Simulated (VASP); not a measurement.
# MnS (P6_3mc) in VASP: settings compared

MnS is run at these levels: PBE-based screened hybrid, LDA, BLYP, PBE; tasks: single point.

Everything below comes from runs of VASP 6.6.1. Logs are shortened: lines on timing, memory, paths and dates and some standing lists are left out, and cuts for length are marked.

**1. The cell of the first run**

It takes space group P6_3mc (No. 186, hexagonal). Conventional cell: a = 3.954 Å, b = 3.954 Å, c = 6.343 Å, α = 90.00°, β = 90.00°, γ = 120.00°. Mn (site symmetry 3m) has 4 S at 2.36 to 2.42 Å within 3.1 Å. Within 3.1 Å of S (site symmetry 3m) lie 4 Mn at 2.36 to 2.42 Å.

**2. Single point, PBE-based screened hybrid, collinear spin, ferromagnetic start**

Contents of POSCAR:

```
MnS
1.0
    3.9535769233      0.0000000000      0.0000000000
   -1.9767884617      3.4238980514      0.0000000000
    0.0000000000      0.0000000000      6.3425288600
Mn S
2 2
Direct
    0.6666666667      0.3333333333      0.4988446700
    0.3333333333      0.6666666667      0.9988446700
    0.3333333333      0.6666666667      0.6261543000
    0.6666666667      0.3333333333      0.1261543000
```

Contents of INCAR.step1:

```
SYSTEM = MnS
PREC = Accurate
ENCUT = 520
EDIFF = 1E-5
ISMEAR = -1
SIGMA = 0.05
LREAL = .FALSE.
LASPH = .TRUE.
NELM = 150
ALGO = Normal
ISIF = 2
LWAVE = .TRUE.
LCHARG = .FALSE.
ISPIN = 2
MAGMOM = 4 4 0 0
LORBIT = 11
LMAXMIX = 4
NBANDS = 31
GGA = PE
LUSENCCL = .FALSE.
```

Contents of INCAR.step2:

```
SYSTEM = MnS
PREC = Accurate
ENCUT = 520
EDIFF = 1E-7
ISMEAR = -1
SIGMA = 0.05
LREAL = .FALSE.
LASPH = .TRUE.
NELM = 150
ALGO = Normal
ISIF = 2
LWAVE = .FALSE.
LCHARG = .FALSE.
ISPIN = 2
MAGMOM = 4 4 0 0
LORBIT = 11
LMAXMIX = 4
GGA = PE
LHFCALC = .TRUE.
AEXX = 0.25
HFSCREEN = 0.6
PRECFOCK = Normal
NBANDS = 31
ISTART = 1
LUSENCCL = .FALSE.
```

Contents of KPOINTS:

```
Automatic mesh
0
G
  4 4 2
  0 0 0
```

Potentials or basis: VASP PAW PBE potentials, release 64 (Mn_pv, S).

Started as:

```console
cat potpaw_PBE.64/Mn_pv/POTCAR potpaw_PBE.64/S/POTCAR > POTCAR
cp INCAR.step1 INCAR
mpirun -np 1 vasp_std > vasp.out
cp INCAR.step2 INCAR
mpirun -np 1 vasp_std > vasp.out
```

OUTCAR:

```text
SYSTEM = MnS
   PREC = Accurate
   ENCUT = 520
   EDIFF = 1E-7
   ISMEAR = -1
   LREAL = .FALSE.
   LASPH = .TRUE.
   NELM = 150
   ISIF = 2
   ISPIN = 2
   LORBIT = 11
   GGA = PE
   LHFCALC = .TRUE.
   AEXX = 0.25
   HFSCREEN = 0.6
   PRECFOCK = Normal
   ISTART = 1

 ion  position               nearest neighbor table
   1  0.667  0.333  0.499-   4 2.36   3 2.42   3 2.42   3 2.42
   2  0.333  0.667  0.999-   3 2.36   4 2.42   4 2.42   4 2.42
   3  0.333  0.667  0.626-   2 2.36   1 2.42   1 2.42   1 2.42
   4  0.667  0.333  0.126-   1 2.36   2 2.42   2 2.42   2 2.42

  LATTYP: Found a hexagonal cell.
 ALAT       =     3.9535769233
 C/A-ratio  =     1.6042507792

  Lattice vectors:

 A1 = (   3.9535769233,   0.0000000000,   0.0000000000)
 A2 = (  -1.9767884617,   3.4238980514,   0.0000000000)
 A3 = (   0.0000000000,   0.0000000000,   6.3425288600)

Analysis of symmetry for initial positions (statically):
=====================================================================
 Subroutine PRICEL returns:
 Original cell was already a primitive cell.

 Routine SETGRP: Setting up the symmetry group for a
 hexagonal supercell.

 Subroutine GETGRP returns: Found 12 space group operations
 (whereof  6 operations were pure point group operations)
 out of a pool of 24 trial point group operations.

The static configuration has the point symmetry C_3v.
 The point group associated with its full space group is C_6v.

Analysis of symmetry for dynamics (positions and initial velocities):
=====================================================================
 Subroutine PRICEL returns:
 Original cell was already a primitive cell.

 Routine SETGRP: Setting up the symmetry group for a
 hexagonal supercell.

 Subroutine GETGRP returns: Found 12 space group operations
 (whereof  6 operations were pure point group operations)
 out of a pool of 24 trial point group operations.

The dynamic configuration has the point symmetry C_3v.
 The point group associated with its full space group is C_6v.

Analysis of structural, dynamic, and magnetic symmetry:
=====================================================================
 Subroutine PRICEL returns:
 Original cell was already a primitive cell.

 Routine SETGRP: Setting up the symmetry group for a
 hexagonal supercell.

 Subroutine GETGRP returns: Found 12 space group operations
 (whereof  6 operations were pure point group operations)
 out of a pool of 24 trial point group operations.
[... 123 lines left out ...]
   HFSCREENC=   0.6000 screening length for correlation (either q_TF or 0.3 A-1)
   ENCUTFOCK=  -1.0 apply spherical cutoff to Coloumb kernel
   IVDW    =     0    specifies the selected vdW correction
   LEPSILON=     F    determine dielectric tensor
   LRPA    =     F    only Hartree local field effects (RPA)
 spin polarized calculation
  energy-cutoff  :      520.00
  volume of cell :       85.86
 maximum number of plane-waves:      2340
 NGX is ok and might be reduce to    30
  NGX = 24; NGY = 24; NGZ = 36

 number of electron      37.9999985 magnetization      10.0006963

 number of electron      37.9999985 magnetization       9.9995800

 Free energy of the ion-electron system (eV)
  ---------------------------------------------------
  ext. energy  EPLUGINS =         0.00000000
  ---------------------------------------------------
  free energy    TOTEN  =       -36.03903364 eV

  energy without entropy =      -36.03903314  energy(sigma->0) =      -36.03903339

 E-fermi :   5.0398     XC(G=0):  -8.2981

 val. band max:        4.4260502503   @ k =   0.0000   0.0000   0.0000
 cond. band min:       5.6689064398   @ k =   0.5000   0.0000   0.0000
 fundamental gap:      1.2428561895
 Fermi energy:         5.0397646486

 spin component 1

 k-point     1 :       0.0000    0.0000    0.0000
  band No.  band energies     occupation
      1     -49.8783      1.00000
      2     -49.8783      1.00000
      3     -49.8776      1.00000
      4     -49.8776      1.00000
      5     -49.8745      1.00000
      6     -49.8703      1.00000
[... 261 lines left out ...]
     30      11.2684      0.00000
     31      12.5727      0.00000
 Fermi energy:         5.0397646486

 spin component 2

 k-point     1 :       0.0000    0.0000    0.0000
  band No.  band energies     occupation
      1     -43.3717      1.00000
      2     -43.3638      1.00000
      3     -43.3628      1.00000
      4     -43.3628      1.00000
      5     -43.3614      1.00000
      6     -43.3614      1.00000
[... 261 lines left out ...]
     30      12.6555      0.00000
     31      13.8219      0.00000

------------------------ aborting loop because EDIFF is reached ----------------------------------------

  FORCE on cell =-STRESS in cart. coord.  units (eV):
  Direction    XX          YY          ZZ          XY          YZ          ZX
  --------------------------------------------------------------------------------------
  -------------------------------------------------------------------------------------
  Total        2.2362997      2.2362997      3.6525242     -0.0000000      0.0000000      0.0000000
  in kB       41.7317995     41.7317995     68.1600988     -0.0000000      0.0000000      0.0000000
  external PRESSURE =      50.5412326 kB  Pullay stress =       0.0000000 kB

 VOLUME and BASIS-vectors are now :
 -----------------------------------------------------------------------------
  energy-cutoff  :      520.00
  volume of cell :       85.86
      direct lattice vectors                 reciprocal lattice vectors
     3.953576923  0.000000000  0.000000000     0.252935511  0.146032385 -0.000000000
    -1.976788462  3.423898051  0.000000000     0.000000000  0.292064771  0.000000000
     0.000000000  0.000000000  6.342528860     0.000000000 -0.000000000  0.157665818

 POSITION                                       TOTAL-FORCE (eV/Angst)
 -----------------------------------------------------------------------------------
      1.97679      1.14130      3.16394        -0.000000      0.000000      0.329027
     -0.00000      2.28260      6.33520         0.000000      0.000000      0.329027
     -0.00000      2.28260      3.97140         0.000000      0.000000     -0.329027
      1.97679      1.14130      0.80014        -0.000000      0.000000     -0.329027
 -----------------------------------------------------------------------------------
    total drift:                               -0.000003      0.000004      0.001950

  FREE ENERGIE OF THE ION-ELECTRON SYSTEM (eV)
  ---------------------------------------------------
  free  energy   TOTEN  =       -36.0390336382 eV

  energy  without entropy=      -36.0390331415  energy(sigma->0) =      -36.03903339

 total charge

# of ion       s       p       d       tot
------------------------------------------
    1        0.271   6.226   4.885  11.382
    2        0.271   6.226   4.885  11.382
    3        1.312   2.504   0.000   3.816
    4        1.312   2.504   0.000   3.816
--------------------------------------------------
tot          3.165  17.461   9.769  30.395

 magnetization (x)

# of ion       s       p       d       tot
------------------------------------------
    1        0.046   0.064   4.389   4.499
    2        0.046   0.064   4.389   4.499
    3        0.009   0.054   0.000   0.063
    4        0.009   0.054   0.000   0.063
--------------------------------------------------
tot          0.109   0.236   8.778   9.123
```

OUTCAR.step1:

```text
SYSTEM = MnS
   PREC = Accurate
   ENCUT = 520
   EDIFF = 1E-5
   ISMEAR = -1
   LREAL = .FALSE.
   LASPH = .TRUE.
   NELM = 150
   ISIF = 2
   ISPIN = 2
   LORBIT = 11
   GGA = PE

 ion  position               nearest neighbor table
[... 790 lines left out ...]
    2        0.264   6.221   4.915  11.399
    3        1.314   2.460   0.000   3.774
    4        1.314   2.460   0.000   3.774
--------------------------------------------------
tot          3.155  17.361   9.829  30.345

 magnetization (x)

# of ion       s       p       d       tot
------------------------------------------
    1        0.048   0.070   4.184   4.302
    2        0.048   0.070   4.184   4.302
    3        0.011   0.081   0.000   0.092
    4        0.011   0.081   0.000   0.092
--------------------------------------------------
tot          0.118   0.302   8.369   8.789
```

It took 16 min on 1 × NVIDIA H100 80GB with 1 thread of AMD EPYC 7R13 (Zen 3), shared host; peak memory 1.2 GiB.

What came out:

```yaml
Free_energy: -36.0390 eV
Pressure: 5.1 GPa
Largest_force: 0.329 eV/Å
Band_gap_on_the_k_mesh: 1.24 eV, indirect (least direct gap 1.63 eV)
Net_moment: 10.00 μB per cell
Site_moments: Mn +4.50; S +0.06 μB
Valence_electrons_inside_the_program's_atomic_spheres: Mn 11.38; S 3.82
```

Forces in eV/Å, atoms in the order of the input:
```
Mn   0.000  0.000  0.329
Mn   0.000  0.000  0.329
S    0.000  0.000 -0.329
S    0.000  0.000 -0.329
```

Caveat: the k points lie up to 0.50 Å⁻¹ apart; the PAW data sets were made with another functional, which shifts forces and pressure a little; only a ferromagnetic start was run, and an antiferromagnetic order may lie lower in energy.

**3. Single point, LDA, collinear spin, ferromagnetic start**

This run uses another cell than the first one, of 14.49 Å³/atom, 0.675 times its volume.

Contents of INCAR:

```
SYSTEM = MnS
PREC = Accurate
ENCUT = 520
EDIFF = 1E-6
ISMEAR = -1
SIGMA = 0.05
LREAL = .False.
LASPH = .True.
NELM = 150
ALGO = Normal
ISIF = 2
LWAVE = .False.
LCHARG = .True.
ISPIN = 2
MAGMOM = 4 4 0 0
LORBIT = 11
LMAXMIX = 4
LELF = .True.
LVHAR = .True.
NBANDS = 31
```

Contents of KPOINTS:

```
Automatic mesh
0
Gamma
  8 8 4
  0 0 0
```

Contents of POSCAR:

```
MnS
1.0
    3.3736335584      0.0000000000      0.0000000000
   -1.6868167792      2.9216523646      0.0000000000
    0.0000000000      0.0000000000      5.8797171953
Mn S
2 2
Direct
    0.6666666667      0.3333333333      0.4945056026
    0.3333333333      0.6666666667      0.9945056026
    0.3333333333      0.6666666667      0.6304933674
    0.6666666667      0.3333333333      0.1304933674
```

Potentials or basis: VASP PAW LDA potentials, release 64 (Mn_pv, S).

Started as:

```console
cat potpaw_LDA.64/Mn_pv/POTCAR potpaw_LDA.64/S/POTCAR > POTCAR
mpirun -np 1 vasp_std > vasp.out
```

It took 2.6 min on 1 thread of Intel Xeon Platinum 8488C (Sapphire Rapids), shared host; peak memory 0.2 GiB.

It converged, with:

- Free energy: -30.8970 eV
- Pressure: 0.2 GPa
- Band gap on the k mesh: zero (filled and empty bands overlap)
- Net moment: -0.01 μB per cell
- Valence electrons inside the program's atomic spheres: Mn 12.14; S 3.75

Levels at points of the mesh, in eV from the Fermi level:
Spin up:
```csv
k point,band 17,band 18,band 19,band 20,band 21,band 22
"(0.00, 0.00, 0.00)",-0.56,-0.47,-0.47,2.27,2.27,3.55
"(0.50, 0.00, 0.00)",-0.26,-0.22,-0.20,0.00,0.31,0.47
"(0.00, 0.00, 0.50)",-0.71,-0.71,1.08,1.08,3.00,3.00
"(0.50, 0.00, 0.50)",-0.25,-0.25,-0.21,-0.21,0.89,0.89
```
Spin down:
```csv
k point,band 15,band 16,band 17,band 18,band 19,band 20,band 21,band 22,band 23,band 24
"(0.00, 0.00, 0.00)",-1.08,-1.08,-0.56,-0.47,-0.47,2.27,2.27,3.55,4.05,4.05
"(0.50, 0.00, 0.00)",-1.55,-1.49,-0.27,-0.22,-0.20,-0.01,0.31,0.46,1.77,2.41
"(0.00, 0.00, 0.50)",-0.71,-0.71,-0.71,-0.71,1.08,1.08,3.00,3.00,3.00,3.00
"(0.50, 0.00, 0.50)",-0.97,-0.97,-0.26,-0.26,-0.21,-0.21,0.89,0.89,1.39,1.39
```

Caveat: the starting moments collapsed, and a magnetic state may lie lower; semilocal functionals often make such compounds metallic where correlation or magnetic order opens a gap, which also shifts bond lengths. With open d or f shells a metallic result of LDA can be an artefact of self-interaction; +U or a hybrid may open a gap.

**4. Single point, BLYP, collinear spin, ferromagnetic start**

This run uses another cell than the first one, of 23.65 Å³/atom, 1.102 times its volume.

Contents of INCAR:

```
PREC = Accurate ; ENCUT = 520
EDIFF = 1E-7 ; ISMEAR = -1
SIGMA = 0.05 ; LREAL = F
LASPH = T ; NELM = 150
ALGO = Normal ; ISIF = 2
LWAVE = F ; LCHARG = F
ISPIN = 2 ; MAGMOM = 4 4 0 0
LORBIT = 11 ; LMAXMIX = 4
GGA = B5 ; ALDAX = 1.0
AGGAX = 1.0 ; AGGAC = 1.0
ALDAC = 0.0 ; NBANDS = 31
```

Contents of KPOINTS:

```
Automatic mesh
0
Gamma
  8 8 4
```

Contents of POSCAR:

```
MnS
1.0
    4.0710882558      0.0000000000      0.0000000000
   -2.0355441279      3.5256658506      0.0000000000
    0.0000000000      0.0000000000      6.5908448907
Mn S
2 2
Direct
    0.6666666667      0.3333333333      0.5014578182
    0.3333333333      0.6666666667      1.0014578182
    0.3333333333      0.6666666667      0.6235411518
    0.6666666667      0.3333333333      0.1235411518
```

Potentials or basis: VASP PAW PBE potentials, release 64 (Mn_pv, S).

Started as:

```console
cat potpaw_PBE.64/Mn_pv/POTCAR potpaw_PBE.64/S/POTCAR > POTCAR
mpirun -np 1 vasp_std > vasp.out
```

Run time: 2.7 min. Hardware: 1 thread of Oxide Virtual Turin-like, shared host; peak memory 0.27 GiB.

Results (log left out):

| Item | Value |
| --- | --- |
| Free energy | -25.5824 eV |
| Pressure | 0.0 GPa |
| Net moment | 9.97 μB per cell |
| Site moments | Mn +4.37; S +0.13 μB |
| Valence electrons inside the program's atomic spheres | Mn 11.34; S 3.77 |

Levels at points of the mesh, in eV from the Fermi level:
Spin up:
```
           k point  band 21  band 22  band 23  band 24  band 25  band 26  band 27  band 28
(0.00, 0.00, 0.00)    -0.81    -0.06     0.05     0.05     1.03     2.68     5.85     5.85
(0.50, 0.00, 0.00)    -2.35    -2.09    -1.18    -0.85     3.54     3.64     4.48     6.06
(0.00, 0.00, 0.50)    -0.40    -0.40    -0.40    -0.40     2.59     2.59     5.65     5.65
(0.50, 0.00, 0.50)    -1.46    -1.46    -1.37    -1.37     3.19     3.19     5.05     5.05
```
Spin down:
| k point | band 11 | band 12 | band 13 | band 14 | band 15 | band 16 | band 17 | band 18 |
| --- | --- | --- | --- | --- | --- | --- | --- | --- |
| (0.00, 0.00, 0.00) | -3.06 | -3.06 | -3.06 | -3.00 | 0.52 | 0.52 | 0.82 | 0.91 |
| (0.50, 0.00, 0.00) | -3.70 | -3.16 | -3.14 | -2.99 | 0.16 | 0.34 | 0.66 | 0.81 |
| (0.00, 0.00, 0.50) | -3.07 | -3.07 | -3.07 | -3.07 | 0.76 | 0.76 | 0.76 | 0.76 |
| (0.50, 0.00, 0.50) | -3.12 | -3.12 | -3.07 | -3.07 | 0.56 | 0.56 | 0.82 | 0.82 |

Caveat: the PAW data sets were made with another functional, which shifts forces and pressure a little; semilocal functionals often make such compounds metallic where correlation or magnetic order opens a gap, which also shifts bond lengths; only a ferromagnetic start was run, and an antiferromagnetic order may lie lower in energy.

**5. Single point, PBE, collinear spin, ferromagnetic start**

Contents of INCAR:

```
ALGO     = Normal         # electronic algorithm
EDIFF    = 1E-6           # SCF threshold, eV
ENCUT    = 520            # plane-wave cutoff, eV
GGA      = PE             # functional
ISIF     = 2              # what is computed and relaxed
ISMEAR   = -1             # smearing method
ISPIN    = 2              # spin polarisation
LASPH    = True           # aspherical terms in the spheres
LCHARG   = False          # write CHGCAR
LMAXMIX  = 4              # l up to which the mixer works
LORBIT   = 11             # projections on sites
LREAL    = False          # projectors in reciprocal space
LWAVE    = False          # write WAVECAR
MAGMOM   = 4 4 0 0        # initial moments
NBANDS   = 31             # bands
NELM     = 150            # most SCF steps
PREC     = Accurate       # precision mode
SIGMA    = 0.05           # smearing width, eV
```

Contents of KPOINTS:

```
k-points
0
Gamma
  8 8 4
```

Contents of POSCAR:

```
MnS
1.0
    3.9535769233      0.0000000000      0.0000000000
   -1.9767884617      3.4238980514      0.0000000000
    0.0000000000      0.0000000000      6.3425288600
Mn S
2 2
Direct
    0.6666666667      0.3333333333      0.4988446700
    0.3333333333      0.6666666667      0.9988446700
    0.3333333333      0.6666666667      0.6261543000
    0.6666666667      0.3333333333      0.1261543000
```

Started as:

```console
cat potpaw_PBE.64/Mn_pv/POTCAR potpaw_PBE.64/S/POTCAR > POTCAR
mpirun -np 1 vasp_std > vasp.out
```

It took 5.7 min on 1 thread of Oxide Virtual Turin-like, shared host; peak memory 0.26 GiB.

The run converged. Its results:

- Free energy: -28.1505 eV
- Pressure: 2.8 GPa
- Largest force: 0.288 eV/Å
- Net moment: 9.86 μB per cell
- Site moments: Mn +4.32; S +0.09 μB
- Valence electrons inside the program's atomic spheres: Mn 11.40; S 3.77

Forces in eV/Å, atoms in the order of the input:
```
Mn   0.000  0.000  0.288
Mn   0.000  0.000  0.288
S    0.000  0.000 -0.288
S    0.000  0.000 -0.288
```

Stress tensor (GPa, compression positive):
```
1.94 0.00 0.00
0.00 1.94 0.00
0.00 0.00 4.54
```

Levels at points of the mesh, in eV from the Fermi level:
Spin up:
| k point | band 21 | band 22 | band 23 | band 24 | band 25 | band 26 | band 27 | band 28 |
| --- | --- | --- | --- | --- | --- | --- | --- | --- |
| (0.00, 0.00, 0.00) | -0.85 | 0.19 | 0.25 | 0.25 | 1.10 | 2.72 | 5.71 | 5.71 |
| (0.50, 0.00, 0.00) | -2.42 | -2.29 | -1.19 | -0.75 | 3.47 | 3.66 | 4.36 | 6.19 |
| (0.00, 0.00, 0.50) | -0.33 | -0.33 | -0.33 | -0.33 | 2.68 | 2.68 | 5.75 | 5.75 |
| (0.50, 0.00, 0.50) | -1.50 | -1.50 | -1.36 | -1.36 | 3.07 | 3.07 | 5.10 | 5.10 |
Spin down:
| k point | band 10 | band 11 | band 12 | band 13 | band 14 | band 15 | band 16 | band 17 | band 18 | band 19 |
| --- | --- | --- | --- | --- | --- | --- | --- | --- | --- | --- |
| (0.00, 0.00, 0.00) | -3.39 | -3.37 | -3.37 | -3.36 | -3.36 | 0.50 | 0.50 | 0.80 | 0.99 | 0.99 |
| (0.50, 0.00, 0.00) | -4.70 | -4.15 | -3.54 | -3.46 | -3.32 | 0.06 | 0.24 | 0.71 | 0.90 | 0.95 |
| (0.00, 0.00, 0.50) | -4.49 | -3.38 | -3.38 | -3.38 | -3.38 | 0.81 | 0.81 | 0.81 | 0.81 | 1.78 |
| (0.50, 0.00, 0.50) | -5.26 | -3.49 | -3.49 | -3.40 | -3.40 | 0.54 | 0.54 | 0.89 | 0.89 | 0.99 |

Caveat: semilocal functionals often make such compounds metallic where correlation or magnetic order opens a gap, which also shifts bond lengths; only a ferromagnetic start was run, and an antiferromagnetic order may lie lower in energy.

[end of part 1 of 2]
